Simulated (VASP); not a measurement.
A run of VASP 6.6.1 is set up as follows.

The input INCAR:

```
ALGO = Normal
EDIFF = 1E-6
ENCUT = 520
GGA = PE
GGA_COMPAT = F
ISIF = 2
ISMEAR = -1
LASPH = T
LCHARG = F
LREAL = Auto
LWAVE = F
NBANDS = 92
NELECT = 136.0
NELM = 120
PREC = Accurate
SIGMA = 0.01
```

KPOINTS

```
Automatic mesh
0
Gamma
  1 1 1
  0.25 0.25 0.25
```

POSCAR

```
B18N17
1.0
    7.4650312800      0.0000000000      0.0000000000
   -3.7325156400      6.4649067300      0.0000000000
    0.0000000000      0.0000000000      6.4954828800
B N
18 17
Direct
    0.1282215873      0.2056686469      0.2475107920
    0.2113697833      0.1329077072      0.7502990498
    0.1282058446      0.5389596876      0.2498408178
    0.2043388345      0.4627685461      0.7497284073
    0.1284579562      0.8722012843      0.2470731974
    0.2049777115      0.7955217069      0.7492240783
    0.4612491456      0.2059190130      0.2497421747
    0.5365344676      0.1305828493      0.7497760138
    0.4614962021      0.5389378494      0.2521131002
    0.5341978752      0.4557337382      0.7492914067
    0.4612598342      0.8716081516      0.2489870052
    0.5388223564      0.7954921358      0.7492639305
    0.7955591932      0.2058933944      0.2507460445
    0.8716103439      0.1282672504      0.7503535937
    0.7949612791      0.5386884094      0.2524751498
    0.8716144436      0.4621311082      0.7502128721
    0.7950055902      0.8721435605      0.2498664779
    0.8713093209      0.7957561126      0.7497607067
    0.0990363545      0.2404336173      0.7504899450
    0.2386417659      0.0956678018      0.2449782852
    0.0938563547      0.5732717522      0.7496245178
    0.2383122710      0.4288434163      0.2498377727
    0.0985266697      0.9119369779      0.7485503857
    0.2385064762      0.7622163156      0.2473026955
    0.5714924591      0.4285228485      0.2544780634
    0.5717650826      0.0954007992      0.2498511898
    0.4266679522      0.5680638001      0.7491050880
    0.4273914548      0.9096429649      0.7488200065
    0.5718578780      0.7620276663      0.2514996747
    0.7574735313      0.2397089681      0.7508124393
    0.9051335957      0.0952926817      0.2482715463
    0.7551575313      0.5685399452      0.7509427544
    0.9049509223      0.4286480629      0.2523399832
    0.7611368050      0.9059440765      0.7498011065
    0.9051713145      0.7619836219      0.2498011067
```

Potentials or basis: VASP PAW PBE potentials, release 64 (B, N).

The run is started by

```sh
$ cat potpaw_PBE.64/B/POTCAR potpaw_PBE.64/N/POTCAR > POTCAR
$ mpirun -np 1 vasp_std > vasp.out
```

What does it give for the largest force?

0.713 eV/Å.

Forces in eV/Å, atoms in the order of the input:
```
B   -0.481  0.524  0.006
B    0.120 -0.022 -0.034
B   -0.420  0.242  0.000
B    0.182 -0.106  0.001
B   -0.401  0.183 -0.022
B    0.002 -0.073 -0.027
B   -0.304  0.175  0.001
B    0.006 -0.006  0.002
B   -0.695  0.156 -0.005
B    0.077 -0.096  0.034
B   -0.524  0.243  0.001
B    0.168 -0.224 -0.003
B   -0.473  0.334 -0.003
B    0.278 -0.035  0.003
B   -0.360  0.258  0.021
B    0.061  0.032  0.027
B   -0.388  0.223  0.000
B    0.122 -0.069  0.000
N   -0.230 -0.151  0.002
N    0.461 -0.279  0.072
N   -0.221  0.127  0.002
N    0.552 -0.317  0.000
N    0.116 -0.174  0.051
N    0.424 -0.200  0.037
N    0.475 -0.261 -0.071
N    0.345 -0.199 -0.001
N    0.017  0.276 -0.003
N   -0.066  0.291  0.019
N    0.427 -0.179 -0.021
N   -0.285 -0.086 -0.022
N    0.369 -0.280  0.020
N    0.209 -0.009 -0.050
N    0.384 -0.267 -0.037
N   -0.259  0.151  0.000
N    0.312 -0.181  0.000
```

Caveat: the cell carries a net charge on a neutralising background, which shifts energy and pressure.

Cost: the PBE single point behind this (35 atoms in its input) needed 13 min of wall time on one MPI rank of Intel Xeon 8481C. The host was shared, so the time is rough.
